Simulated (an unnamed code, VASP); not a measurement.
Two plane-wave programs on AlAs

The input INCAR:

```
  ALGO = Normal
  EDIFF = 1E-6
  ENCUT = 500
  GGA_COMPAT = F
  ISIF = 2
  ISMEAR = -1
  LASPH = T
  LCHARG = T
  LELF = T
  LREAL = F
  LVHAR = T
  LWAVE = F
  NBANDS = 11
  NELM = 120
  PREC = Accurate
  SIGMA = 0.05
```

KPOINTS

```
k-points
0
Gamma
  8 8 8
```

POSCAR

```
AlAs
1.0
    0.0000000000      2.8114034545      2.8114034545
    2.8114034545      0.0000000000      2.8114034545
    2.8114034545      2.8114034545      0.0000000000
As Al
1 1
Direct
    0.7500000000      0.7500000000      0.7500000000
    0.0000000000      0.0000000000      0.0000000000
```

File input.yaml:

```yaml
crystal:
  lattice:
    - [0.0, 2.8114034545, 2.8114034545]
    - [2.8114034545, 0.0, 2.8114034545]
    - [2.8114034545, 2.8114034545, 0.0]
  atoms:
    - { symbol: As, position: [0.75, 0.75, 0.75] }
    - { symbol: Al, position: [0.0, 0.0, 0.0] }
hamiltonian:
  xc: lda
  pseudopotentials: { kind: paw, xc_functional: lda, accuracy: standard }
kpoints:
  mp_grid: { grid: [8, 8, 8] }
scf:
  occupations: { method: fermi_dirac, width: 0.05 }
output:
  forces: true
  stress: true
  eigenvalues: true
```

Alike in both runs: task single point; functional LDA; k mesh 8 × 8 × 8; occupations fermi-dirac, width 0.05 eV; no spin polarisation.

|  | VASP | unnamed code |
| --- | --- | --- |
| version | VASP 6.6.1 | unnamed code |
| potentials or method | VASP PAW LDA potentials, release 64 (As, Al) | JTH PAW LDA |
| plane-wave cutoff (eV) | 500 | 1350 |
| valence electrons in the cell | 8 | 18 |

VASP gave:

| Item | Value |
| --- | --- |
| gap on the k mesh at the Fermi level (eV) | 1.30 |
| least direct gap on the mesh (eV) | 2.04 |
| pressure (GPa) | 0.6 |

Q: What did the unnamed code give for the same quantities?

A: gap on the k mesh at the Fermi level (eV): 1.32; least direct gap on the mesh (eV): 2.00; pressure (GPa): 0.2.

LDA's correlation is that of Perdew and Zunger in VASP and of Perdew and Wang (1992) in the unnamed code. VASP's potentials hold 8 valence electrons a cell and the unnamed code's 18, so a difference there can come from the potentials and not from the codes.

Time and hardware:

|  | VASP | unnamed code |
| --- | --- | --- |
| wall time | not given | 10 s |
| run on | 1 core | 2 threads |
| processor | Intel Xeon 8259CL | Intel Xeon at 2.5 GHz (Skylake/Cascade Lake) |
| launch command | `mpirun -np 1 vasp_std > vasp.out` | `dft run input.yaml --threads 2 --pin off --max-ram 5120MiB --backend cpu --events-out ev --progress --plain --runs-dir out` |

Each run was timed once on a host shared with other jobs, which can slow it. A time includes anything else that the run computed. The unnamed code was a development build. These times show the scale of the cost.
